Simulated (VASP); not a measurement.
Input of a VASP 6.6.1 run:

File INCAR:

```
SYSTEM = HPt16F
PREC = Accurate
ENCUT = 520
EDIFF = 1E-6
ISMEAR = 0
SIGMA = 0.1
LREAL = Auto
LASPH = .True.
NELM = 80
ALGO = Normal
ISIF = 2
LWAVE = .False.
LCHARG = .False.
LDIPOL = .True.
IDIPOL = 3
DIPOL = 0.5 0.5 0.482
GGA = PE
IVDW = 12
NBANDS = 99
```

File KPOINTS:

```
regular mesh
0
Gamma
  4 4 1
  0 0 0
```

File POSCAR:

```
HPt16F
1.0
    5.5557316927      0.0000000000      0.0000000000
    0.0000000000      5.5557316927      0.0000000000
    0.0000000000      0.0000000000     23.8927433315
Pt F H
16 1 1
Direct
    0.2500000000      0.2500000000      0.3348296966
    0.2500000000      0.7500000000      0.3348296966
    0.7500000000      0.2500000000      0.3348296966
    0.7500000000      0.7500000000      0.3348296966
    0.5000000000      0.5000000000      0.4170407574
    0.5000000000      0.0000000000      0.4170407574
    0.0000000000      0.5000000000      0.4170407574
    0.0000000000      0.0000000000      0.4170407574
    0.7502267728      0.7494223634      0.4981611367
    0.7504861760      0.2490904440      0.4982302543
    0.2502032560      0.7497218263      0.4980639004
    0.2503680904      0.2494684828      0.4981753349
    0.0017732859     -0.0020726275      0.5785538214
    0.0007758633      0.4997845948      0.5783201253
    0.4992794822     -0.0017968282      0.5783069785
    0.5016109221      0.4981578391      0.5786038474
   -0.2033481003      0.1862103998      0.6913826143
   -0.2723049510      0.2848374546      0.6632395955
```

Potentials or basis: VASP PAW PBE potentials, release 64 (Pt, F, H).

The run is started by

```sh
$ cat potpaw_PBE.64/Pt/POTCAR potpaw_PBE.64/F/POTCAR potpaw_PBE.64/H/POTCAR > POTCAR
$ mpirun -np 1 vasp_std > vasp.out
```

Q: Estimate the band gap on the k mesh.

A: Zero (bands 84 and 85 overlap by 0.57 eV).

Q: Predict the largest force.

A: 0.369 eV/Å.

Forces in eV/Å, atoms in the order of the input:
```
Pt   0.004 -0.002  0.341
Pt  -0.003  0.004  0.341
Pt  -0.004  0.006  0.348
Pt   0.002 -0.005  0.340
Pt   0.004 -0.010 -0.280
Pt   0.016 -0.002 -0.321
Pt   0.003 -0.016 -0.300
Pt  -0.018  0.013 -0.368
Pt   0.009  0.000 -0.004
Pt   0.005  0.002 -0.005
Pt  -0.012 -0.004 -0.002
Pt  -0.006  0.004 -0.005
Pt  -0.006  0.002 -0.018
Pt   0.004  0.005 -0.019
Pt   0.005  0.010 -0.015
Pt  -0.002 -0.003 -0.015
F    0.096 -0.142  0.156
H   -0.099  0.139 -0.172
```

Caveat: spin-orbit coupling is left out, which moves the levels of the heavy elements.

The PBE+D3(BJ) single point behind this (18 atoms in its input) took 60 min of wall time on one MPI rank of Intel Xeon 8259CL. The host was shared, so the time is rough.
